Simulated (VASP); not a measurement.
Crystal: HgTe.

```
CELL_PARAMETERS angstrom
4.66293 0.00000 0.00000
-2.33146 4.03821 0.00000
0.00000 0.00000 10.40800
ATOMIC_POSITIONS crystal
Hg 0.68832 0.68832 0.00000
Hg 0.31168 0.00000 0.66667
Hg 0.00000 0.31168 0.33333
Te 0.51372 0.51372 0.50000
Te 0.48628 0.00000 0.16667
Te 0.00000 0.48628 0.83333
```

| Item | Value |
| --- | --- |
| Program | VASP 6.6.1 |
| Task | relaxation of cell and atoms |
| Functional | PBE |
| Dispersion | D3(BJ) |
| Potentials or basis | VASP PAW PBE potentials, release 64 (Hg, Te) |
| Cutoff | 600 eV |
| k mesh | 8 × 8 × 4 |
| Occupations | gaussian, width 0.05 eV |
| Spin | no spin polarisation |

At the start: pressure -0.8 GPa; volume 32.66 Å³/atom.

Question: Where does the relaxation end?

Answer: Over 23 steps the energy falls by 16.6 meV/atom and the volume is 30.37 Å³/atom (-7.0 %); space group P3_221 (No. 154, to 0.05 Å).

The path:
```
step  energy change (eV)  largest force (eV/Å)  pressure (GPa)  volume (Å³)
   1              0.0000                0.1783           -0.78       195.98
   2             -0.0169                0.2914            0.05       191.53
   3             -0.0180                0.3277            0.32       190.16
   4             -0.0329                0.2731            0.28       188.96
   5             -0.0630                0.1254            0.22       185.37
   6             -0.0641                0.1358            0.37       178.31
   7             -0.0727                0.1268            0.26       181.54
   8             -0.0759                0.1125           -0.35       183.82
   9             -0.0760                0.1147           -0.26       183.45
  10             -0.0797                0.1043           -0.23       183.45
  11             -0.0882                0.0749           -0.15       183.43
  12             -0.0946                0.0720            0.01       183.40
  13             -0.0971                0.0446           -0.10       183.55
  14             -0.0984                0.0048           -0.25       183.76
  15             -0.0992                0.0234            0.01       182.54
  16             -0.0992                0.0216           -0.01       182.66
  17             -0.0992                0.0211           -0.02       182.69
  18             -0.0994                0.0195           -0.02       182.61
  19             -0.0996                0.0148            0.00       182.36
  20             -0.0996                0.0058            0.03       181.86
  21             -0.0997                0.0104            0.02       182.11
  22             -0.0997                0.0025           -0.05       182.27
  23             -0.0998                0.0035           -0.02       182.21
```

Final structure:
```xyz
6
Lattice="4.5278 0.0000 0.0000 -2.2639 3.9212 0.0000 0.0000 0.0000 10.2627" Properties=species:S:1:pos:R:3 pbc="T T T"
Hg    1.4687    2.5439    0.0000
Hg    1.5903    0.0000    6.8418
Hg   -0.7951    1.3772    3.4209
Te    1.2318    2.1335    5.1313
Te    2.0642    0.0000    1.7105
Te   -1.0321    1.7876    8.5522
```

Time and hardware: the PBE+D3(BJ) cell relaxation behind this (6 atoms in its input) took 61 min of wall time on one MPI rank of Intel Xeon Platinum 8259CL (Skylake/Cascade Lake). Command: `mpirun -np 1 vasp_std > vasp.out`. The host was shared with other jobs.
